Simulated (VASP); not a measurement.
Runs of VASP 6.6.1 on CoSi8Ni3. The structure is that of space group Pm-3m (No. 221), or close to it. The cells are those of the table. 

| level | potentials or basis | cell | k mesh | smearing | gap on the mesh (eV) | pressure (GPa) | largest force (eV/Å) |
| --- | --- | --- | --- | --- | --- | --- | --- |
| PBE | VASP PAW PBE potentials, release 64 (Co, Si, Ni) | a = 5.410 Å, 12 atoms | 8 × 8 × 8 | gaussian 0.1 eV | none | 0.0 | - |
| PBE | VASP PAW PBE potentials, release 64 (Co, Si, Ni) | a = 5.410 Å, 12 atoms | 4 × 4 × 4 | gaussian 0.2 eV | none | 0.3 | 0.01 |
| LDA | VASP PAW LDA potentials, release 64 (Co, Si, Ni) | a = 5.410 Å, 12 atoms | 8 × 8 × 8 | gaussian 0.1 eV | none | (a) | 0.01 |
| PBE | VASP PAW PBE potentials, release 64 (Co, Si, Ni) | a = 5.410 Å, 12 atoms | 4 × 4 × 4 | gaussian 0.1 eV | none | 0.3 | 0.01 |
| PBE | VASP PAW PBE potentials, release 64 (Co, Si, Ni) | a = 5.421, b = 5.405, c = 5.417 Å, 12 atoms | 4 × 4 × 4 | gaussian 0.2 eV | none | -0.1 | 0.02 |

Alike in all rows: task single point; no spin polarisation; cutoff (eV) 520.

Task: Fill in the values left out.

Result: (a) -8.0.

Caveats: the run has no spin polarisation; the cell stands under tension (at least some runs).

A gap of «none» marks levels without a gap at the run's occupations.

Wall-clock times with 12 atoms in the input: PBE single point (4 runs), 1.7 to 5.3 min each; LDA single point, 4.6 min. They ran on one MPI rank of Intel Xeon Platinum 8259CL (Skylake/Cascade Lake). Launch command: `mpirun -np 1 vasp_std > vasp.out`. Each time covers all that its run computed. The hosts were shared, so the times are rough.
